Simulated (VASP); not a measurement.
Write the native input for VASP 6.6.1 that does the following.

```yaml
Task: single point
Functional: PBE
Dispersion: D3(BJ)
Potentials_or_basis: VASP PAW PBE potentials, release 64 (W_sv, S, Te)
Cutoff: 400 eV
k_mesh: 9 × 9 × 1
Occupations: gaussian, width 0.05 eV
Spin: no spin polarisation
Dipole_correction: yes
Further_INCAR_settings: ALGO = Normal; EDIFF = 1e-06; NBANDS = 20; NELMDL = -8
```

The structure of TeWS lies in POSCAR:

```
TeWS
1.0
    3.3296719114      0.0000000000      0.0000000000
   -1.6648359557      2.8835804615      0.0000000000
    0.0000000000      0.0000000000     24.3129142352
W S Te
1 1 1
Direct
    0.0000000000      0.0000000000      0.2640031830
    0.3333333333      0.6666666667      0.3251957804
    0.3333333333      0.6666666667      0.1850868208
```

One way to write it, as run:

INCAR

```
SYSTEM = TeWS
ALGO = Normal
DIPOL = 0.5 0.5 0.258
EDIFF = 1E-6
ENCUT = 400
GGA = PE
GGA_COMPAT = .False.
IDIPOL = 3
ISIF = 2
ISMEAR = 0
IVDW = 12
LASPH = .True.
LCHARG = .True.
LDIPOL = .True.
LELF = .True.
LREAL = .False.
LVACPOTAV = .True.
LVHAR = .True.
LWAVE = .False.
NBANDS = 20
NELM = 120
NELMDL = -8
PREC = Accurate
SIGMA = 0.05
```

KPOINTS

```
k-points
0
Gamma
  9 9 1
  0 0 0
```

Potentials or basis: VASP PAW PBE potentials, release 64 (W_sv, S, Te).

Run with:

```bash
$ cat potpaw_PBE.64/W_sv/POTCAR potpaw_PBE.64/S/POTCAR potpaw_PBE.64/Te/POTCAR > POTCAR
$ mpirun -np 1 vasp_std > vasp.out
```

It gave:

```json
{"Largest force": "0.015 eV/Å", "Band gap on the k mesh": "1.43 eV (least direct gap 1.67 eV)", "Dispersion energy per atom": "-0.351 eV"}
```

Caveat: spin-orbit coupling is left out, which moves the levels of the heavy elements.

Run time: 68 s on 1 thread of AMD EPYC 7R13 Processor (Zen 3), on a shared host, peak memory 0.27 GiB.
